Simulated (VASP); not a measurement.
Write the native input for VASP 6.6.1 that does the following.

| Property | Result |
| --- | --- |
| Task | relaxation of cell and atoms |
| Functional | RPBE |
| Potentials or basis | VASP PAW PBE potentials, release 64 (Se) |
| Cutoff | 500 eV |
| k mesh | 19 × 19 × 19 |
| Occupations | methfessel-paxton, width 0.05 eV |
| Spin | no spin polarisation |
| Dipole correction | no |
| Further INCAR settings | ALGO = Normal; EDIFF = 1e-07; IBRION = 2; EDIFFG = -0.005; NSW = 80; ISIF = 3 |

The structure of Se lies in POSCAR:

```
Se
1.0
    2.4314530000      0.0000000000      0.0000000000
   -0.8104843079      2.2923958816      0.0000000000
   -0.8104843079     -1.1461978869      1.9852731001
Se
1
Direct
    0.0000000000      0.0000000000      0.0000000000
```

This isn't the form of Se at room conditions, which is trigonal, of chains.

These files were run (other wordings do the same):

INCAR

```
SYSTEM = Se
PREC     = Accurate       ! precision mode
ENCUT    = 500            ! plane-wave cutoff, eV
EDIFF    = 1E-7           ! SCF threshold, eV
ISMEAR   = 1              ! smearing method
SIGMA    = 0.05           ! smearing width, eV
LREAL    = .False.        ! projectors in reciprocal space
LASPH    = .True.         ! aspherical terms in the spheres
NELM     = 120            ! most SCF steps
ALGO     = Normal         ! electronic algorithm
ISIF     = 3              ! what is computed and relaxed
LWAVE    = .False.        ! write WAVECAR
LCHARG   = .False.        ! write CHGCAR
GGA      = RP             ! functional
IBRION   = 2              ! ionic algorithm
NSW      = 80             ! ionic steps
EDIFFG   = -0.005         ! ionic threshold
GGA_COMPAT= .False.      
NELMIN   = 4
```

KPOINTS

```
Automatic mesh
0
Gamma
  19 19 19
  0 0 0
```

Potentials or basis: VASP PAW PBE potentials, release 64 (Se).

Launch:

```sh
$ cat potpaw_PBE.64/Se/POTCAR > POTCAR
$ mpirun -np 1 vasp_std > vasp.out
```

It gave:

```
Relaxed volume                        : 20.92 Å³/atom
Relaxed cell                          : a = 3.007 Å, b = 3.007 Å, c = 3.007 Å, α = 109.47°, β = 109.47°, γ = 109.47°
Space group after relaxing (to 0.1 Å) : Im-3m (No. 229)
Energy gained by relaxing             : 3020.8 meV/atom
Ionic steps                           : 8
Pressure after relaxing               : 0.0 GPa
Band gap on the k mesh                : zero (bands 3 and 4 overlap by 5.91 eV)
```

Caveat: the volume moved by over 15 % at a fixed basis, so the end points are rough; the PAW data sets were made with another functional, which shifts forces and pressure a little.

Wall time 2.5 min on 1 thread of Intel Xeon 8259CL, with other jobs on the host, peak memory 0.1 GiB.
